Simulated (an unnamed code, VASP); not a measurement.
**NaMgBr3 in VASP and in the unnamed code**

File POSCAR:

```
NaMgBr3
1.0
    5.2155793392      0.0000000000      0.0000000000
    0.0000000000      5.2155793392      0.0000000000
    0.0000000000      0.0000000000      5.2155793392
Na Mg Br
1 1 3
Direct
    0.0000000000      0.0000000000      0.0000000000
    0.5000000000      0.5000000000      0.5000000000
    0.5000000000      0.5000000000      0.0000000000
    0.5000000000      0.0000000000      0.5000000000
    0.0000000000      0.5000000000      0.5000000000
```

INCAR.step1

```
SYSTEM = NaMgBr3
PREC = Accurate
ENCUT = 520
ISMEAR = 0
SIGMA = 0.01
LREAL = .False.
LASPH = .True.
NELM = 60
NBANDS = 23
GGA = PE
ALGO = Normal
EDIFF = 1E-4
LWAVE = .True.
LCHARG = .False.
```

The input INCAR.step2:

```
SYSTEM = NaMgBr3
PREC = Accurate
ENCUT = 520
EDIFF = 1E-6
ISMEAR = 0
SIGMA = 0.01
LREAL = .False.
LASPH = .True.
NELM = 60
ALGO = Normal
ISIF = 2
LWAVE = .False.
LCHARG = .True.
METAGGA = R2SCAN
LMIXTAU = .True.
LELF = .True.
LVHAR = .True.
NBANDS = 23
ISTART = 1
```

File KPOINTS:

```
regular mesh
0
Gamma
  4 4 4
  0 0 0
```

Input for the unnamed code:

```yaml
crystal:
  lattice:
    - [5.2155793392, 0.0, 0.0]
    - [0.0, 5.2155793392, 0.0]
    - [0.0, 0.0, 5.2155793392]
  atoms:
    - { symbol: Na, position: [0.0, 0.0, 0.0] }
    - { symbol: Mg, position: [0.5, 0.5, 0.5] }
    - { symbol: Br, position: [0.5, 0.5, 0.0] }
    - { symbol: Br, position: [0.5, 0.0, 0.5] }
    - { symbol: Br, position: [0.0, 0.5, 0.5] }
kpoints:
  mp_grid: { grid: [4, 4, 4] }
hamiltonian:
  xc: r2scan
scf:
  occupations: { method: fixed }
  n_extra_bands: 5
output:
  forces: true
  stress: true
  eigenvalues: true
```

Alike in both runs: task single point; functional r2SCAN; k mesh 4 × 4 × 4; no spin polarisation.

```csv
,VASP,unnamed code
version,VASP 6.6.1,unnamed code
potentials or method,"VASP PAW PBE potentials, release 64 (Na_pv, Mg, Br)","plane waves, PAW"
plane-wave cutoff (eV),520,500
occupations,"gaussian, width 0.01 eV",fixed
valence electrons in the cell,30,40
```

```csv
,VASP,unnamed code,unnamed code less VASP
gap on the k mesh at the Fermi level (eV),3.69,3.71,+0.020
pressure (GPa),0.8,0.9,+0.14
```

VASP's potentials were made for PBE, not for r2SCAN. VASP's potentials hold 30 valence electrons a cell and the unnamed code's 40, so a difference there can come from the potentials and not from the codes.

Time and hardware:

|  | VASP | unnamed code |
| --- | --- | --- |
| wall time | not given | 3.6 s |
| run on | 1 core | 2 threads |
| processor | Intel Xeon Platinum 8488C (Sapphire Rapids) | Arm Neoverse V1 |
| launch command | `mpirun -np 1 vasp_std > vasp.out` | `dft run input.yaml --threads 2 --pin off --max-ram 3686MiB --backend cpu --events-out ev --progress --plain --runs-dir out` |

Each run was timed once on a host shared with other jobs, which can slow it. A run may also have computed things that aren't shown. The unnamed code was a development build. These times show the scale of the cost.
